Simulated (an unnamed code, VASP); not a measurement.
MgSe in VASP and in the unnamed code

POSCAR

```
MgSe
1.0
    0.0000000000      2.9641440249      2.9641440249
    2.9641440249      0.0000000000      2.9641440249
    2.9641440249      2.9641440249      0.0000000000
Mg Se
1 1
Direct
    0.0000000000      0.0000000000      0.0000000000
    0.2500000000      0.2500000000      0.2500000000
```

INCAR.step1

```
PREC = Accurate ; ENCUT = 660
ISMEAR = -1 ; SIGMA = 0.03
LREAL = False ; LASPH = True
NELM = 120 ; NBANDS = 11
GGA = PE ; ALGO = Normal
EDIFF = 1E-5 ; LWAVE = True
LCHARG = False ; GGA_COMPAT = False
```

INCAR.step2

```
PREC = Accurate ; ENCUT = 660
EDIFF = 1E-6 ; ISMEAR = -1
SIGMA = 0.03 ; LREAL = False
LASPH = True ; NELM = 120
ALGO = Normal ; ISIF = 2
LWAVE = False ; LCHARG = False
METAGGA = R2SCAN ; LMIXTAU = True
LUSE_VDW = True ; IVDW_NL = 2
BPARAM = 11.95 ; CPARAM = 0.0093
NBANDS = 11 ; ISTART = 1
GGA_COMPAT = False
```

File KPOINTS:

```
Automatic mesh
0
Gamma
  8 8 8
```

Input for the unnamed code:

```yaml
crystal:
  lattice:
    - [0.0, 2.9641440249, 2.9641440249]
    - [2.9641440249, 0.0, 2.9641440249]
    - [2.9641440249, 2.9641440249, 0.0]
  atoms:
    - { symbol: Mg, position: [0.0, 0.0, 0.0] }
    - { symbol: Se, position: [0.25, 0.25, 0.25] }
kpoints:
  mp_grid: { grid: [8, 8, 8] }
  band_path:
    path:
      - [0.0, 0.0, 0.0]
      - [-0.5, -0.5, 0.0]
      - [-0.375, -0.375, 0.25]
      - [-0.375, 0.0, 0.375]
      - [0.0, 0.0, 0.5]
      - [-0.5, -0.25, 0.25]
    npoints: 1
hamiltonian:
  xc: r2scan
  dispersion: rvv10
scf:
  occupations: { method: fermi_dirac, width: 0.03 }
  n_extra_bands: 4
output:
  forces: true
  stress: true
  eigenvalues: true
```

Alike in both runs: task single point; functional r2SCAN; dispersion rVV10; k mesh 8 × 8 × 8; occupations fermi-dirac, width 0.03 eV; no spin polarisation.

|  | VASP | unnamed code |
| --- | --- | --- |
| version | VASP 6.6.1 | unnamed code |
| potentials or method | VASP PAW PBE potentials, release 64 (Mg, Se) | plane waves, PAW |
| plane-wave cutoff (eV) | 660 | 500 |
| valence electrons in the cell | 8 | 26 |

VASP gave:

* gap on the k mesh at the Fermi level (eV): 3.30
* pressure (GPa): -0.2

Question: What did the unnamed code give for the same quantities?

Answer: gap on the k mesh at the Fermi level (eV): 3.31; pressure (GPa): 0.0.

VASP's potentials were made for PBE, not for r2SCAN. VASP's potentials hold 8 valence electrons a cell and the unnamed code's 26, so a difference there can come from the potentials and not from the codes.

Time and hardware:

- unnamed code: 3.6 s of wall time on 2 threads of an Intel Xeon 6975P-C (Granite Rapids), started by `dft run input.yaml --threads 2 --pin off --max-ram 2211MiB --backend cpu --events-out ev --progress --plain --runs-dir out`.

Each time is that of a single run on a host shared with other jobs, which can slow it. A run may also have computed things that aren't shown. The unnamed code was a development build.
